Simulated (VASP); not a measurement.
## Lu2Tl: single point with PBE

The system is Lu2Tl.

```
Lu Tl
1.0
     5.30238    0.00000    0.00000
    -2.65119    4.59200    0.00000
     0.00000    0.00000    6.60608
Lu Tl
4 2
Cartesian
  0.0358 2.9790 4.9833
  2.5570 1.5052 1.6528
  0.0240 -0.0086 0.0048
  0.0317 0.0152 3.3469
  -0.0170 3.1079 1.5984
  2.6572 1.5599 4.9756
```

```yaml
Program: VASP 6.6.1
Task: single point
Functional: PBE
Potentials_or_basis: VASP PAW PBE potentials, release 64 (Lu, Tl_d)
Cutoff: 520 eV
k_mesh: 3 × 3 × 2
Occupations: gaussian, width 0.1 eV
Spin: no spin polarisation
```

```
Pressure               : 0.4 GPa
Largest force          : 0.585 eV/Å
Band gap on the k mesh : zero (band 63 reaches 4.89 eV, above the bottom of band 64 at 4.32 eV)
```

Forces in eV/Å, atoms in the order of the input:
```
Lu  -0.052  0.526 -0.161
Lu   0.423  0.391  0.098
Lu  -0.171 -0.066  0.011
Lu  -0.193 -0.153 -0.135
Tl  -0.165 -0.308  0.255
Tl   0.158 -0.390 -0.068
```

Stress tensor (GPa, compression positive):
```
0.28 0.01 0.01
0.01 0.44 0.04
0.01 0.04 0.37
```

Levels at points of the mesh, in eV from the Fermi level:
```
           k point  band 59  band 60  band 61  band 62  band 63  band 64  band 65  band 66
(0.00, 0.00, 0.00)    -2.10    -1.29    -0.92    -0.84    -0.21    -0.15    -0.13    -0.09
(0.00, 0.00, 0.50)    -1.76    -1.73    -1.70    -1.65     0.06     0.09     0.11     0.16
```

Run time: 2.9 min on 1 thread of AMD EPYC 7R43 64-Core Processor (Zen 3), with other jobs on the host, peak memory 0.28 GiB.

Caveat: the k points lie up to 0.48 Å⁻¹ apart; spin-orbit coupling is left out, which moves the levels of the heavy elements.
